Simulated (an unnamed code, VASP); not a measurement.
**One calculation of In3GaAs4, two programs**

Contents of INCAR:

```
SYSTEM = In3GaAs4
PREC = Accurate ; ENCUT = 600
EDIFF = 1E-6 ; ISMEAR = 0
SIGMA = 0.1 ; LREAL = .False.
LASPH = .True. ; NELM = 100
ALGO = Normal ; ISIF = 3
LWAVE = .False. ; LCHARG = .False.
GGA = PE ; IBRION = 2
NSW = 90 ; EDIFFG = -0.04
```

File KPOINTS:

```
regular mesh
0
Gamma
  4 4 4
  0 0 0
```

POSCAR

```
In3GaAs4
1.0
    5.7544699800      0.0000000000      0.0000000000
    0.0000000000      5.7544699800      0.0000000000
    0.0000000000      0.0000000000      5.7544699800
In Ga As
3 1 4
Direct
    0.5000000000      0.0000000000      0.0000000000
    0.0000000000      0.0000000000      0.5000000000
    0.0000000000      0.5000000000      0.0000000000
    0.5000000000      0.5000000000      0.5000000000
    0.2500000000      0.7500000000      0.2500000000
    0.2500000000      0.2500000000      0.7500000000
    0.7500000000      0.7500000000      0.7500000000
    0.7500000000      0.2500000000      0.2500000000
```

Input for the unnamed code:

```yaml
crystal:
  lattice:
    - [5.75446998, 0.0, 0.0]
    - [0.0, 5.75446998, 0.0]
    - [0.0, 0.0, 5.75446998]
  atoms:
    - { symbol: In, position: [0.5, 0.0, 0.0] }
    - { symbol: In, position: [0.0, 0.0, 0.5] }
    - { symbol: In, position: [0.0, 0.5, 0.0] }
    - { symbol: Ga, position: [0.5, 0.5, 0.5] }
    - { symbol: As, position: [0.25, 0.75, 0.25] }
    - { symbol: As, position: [0.25, 0.25, 0.75] }
    - { symbol: As, position: [0.75, 0.75, 0.75] }
    - { symbol: As, position: [0.75, 0.25, 0.25] }
basis:
  ecutwfc: 420
kpoints:
  mp_grid: { grid: [4, 4, 4] }
hamiltonian:
  xc: pbe
scf:
  occupations: { method: gaussian, width: 0.1 }
  lower_state_search: "off"
output:
  forces: true
  stress: true
  eigenvalues: true
relax:
  adjacent_minimum: "off"
  f_tol: 0.04
  max_steps: 70
  cell: { stress_tol: 0.4 }
```

Alike in both runs: task relaxation of cell and atoms; functional PBE; k mesh 4 × 4 × 4; occupations gaussian, width 0.1 eV; no spin polarisation.

|  | VASP | unnamed code |
| --- | --- | --- |
| version | VASP 6.6.1 | unnamed code |
| potentials or method | VASP PAW PBE potentials, release 64 (In_d, Ga_d, As), cutoff 600 eV | scalar-relativistic, plane waves, PAW |
| valence electrons in the cell | 72 | 112 |

VASP gave:

```
gap on the k mesh at the Fermi level, each at its own relaxed structure (eV) : none
relaxed volume (Å³/atom)                                                     : 28.04
relaxed length of the cell vector where the two differ most in proportion (Å)              : 6.076
```

Task: Which values does the unnamed code return?

Result: gap on the k mesh at the Fermi level, each at its own relaxed structure (eV): none; relaxed volume (Å³/atom): 27.94; relaxed length of the cell vector where the two differ most in proportion (Å): 6.069.

A gap of «none» marks a metal or a gap that the smearing closes. VASP's potentials hold 72 valence electrons a cell and the unnamed code's 112, so a difference there can come from the potentials and not from the codes.

Noted on VASP's run: the volume moved by over 15 %.

How long it took:

- unnamed code: 69 s of wall time on 1 thread of an Arm Neoverse V1, started by `dft run input.yaml --threads 1 --pin off --max-ram 2560MiB --backend cpu --events-out ev --progress --plain --runs-dir out`.

Each time is that of a single run on a host shared with other jobs, which can slow it. The unnamed code's time covers its whole relaxation, of 4 steps. The unnamed code was a development build.
